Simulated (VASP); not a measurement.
Set up this calculation in VASP 6.6.1, as the native input.

| Property | Result |
| --- | --- |
| Task | electric field gradients |
| Functional | PBE |
| Potentials or basis | VASP PAW PBE potentials, release 64 (Si, O) |
| Cutoff | 520 eV |
| k mesh | 5 × 5 × 8 |
| Occupations | fermi-dirac, width 0.03 eV |
| Spin | no spin polarisation |
| Dipole correction | no |
| Further INCAR settings | ALGO = Normal; EDIFF = 1e-08; NBANDS = 25 |

The structure of SiO2 lies in POSCAR:

```
SiO2
1.0
    4.1801000000      0.0000000000      0.0000000000
    0.0000000000      4.1801000000      0.0000000000
    0.0000000000      0.0000000000      2.6678000000
Si O
2 4
Direct
    0.0000000000      0.0000000000      0.0000000000
    0.5000000000      0.5000000000      0.5000000000
    0.3067000000      0.3067000000      0.0000000000
    0.1933000000      0.8067000000      0.5000000000
    0.6933000000      0.6933000000      0.0000000000
    0.8067000000      0.1933000000      0.5000000000
```

One way to write it, as run:

INCAR

```
PREC = Accurate
ENCUT = 520
EDIFF = 1E-8
ISMEAR = -1
SIGMA = 0.03
LREAL = F
LASPH = T
NELM = 120
ALGO = Normal
ISIF = 2
LWAVE = F
LCHARG = F
GGA = PE
LEFG = T
NBANDS = 25
GGA_COMPAT = F
```

KPOINTS

```
regular mesh
0
Gamma
  5 5 8
```

Potentials or basis: VASP PAW PBE potentials, release 64 (Si, O).

Launch:

```console
$ cat potpaw_PBE.64/Si/POTCAR potpaw_PBE.64/O/POTCAR > POTCAR
$ mpirun -np 1 vasp_std > vasp.out
```

It gave:

```
Pressure                                : 11.0 GPa
Largest force                           : 0.244 eV/Å
Band gap on the k mesh                  : 5.61 eV
Largest electric field gradient by atom : Si +22.7; O -109.7 V/Å²
```

Caveat: the cell stands under pressure; without QUAD_EFG the Cq values of the log hold for a quadrupole moment of 1 mb, not for the nuclei.

Run time: 27 s on 1 thread of Intel(R) Xeon(R) Processor (Emerald Rapids), on a shared host, peak memory 0.16 GiB.
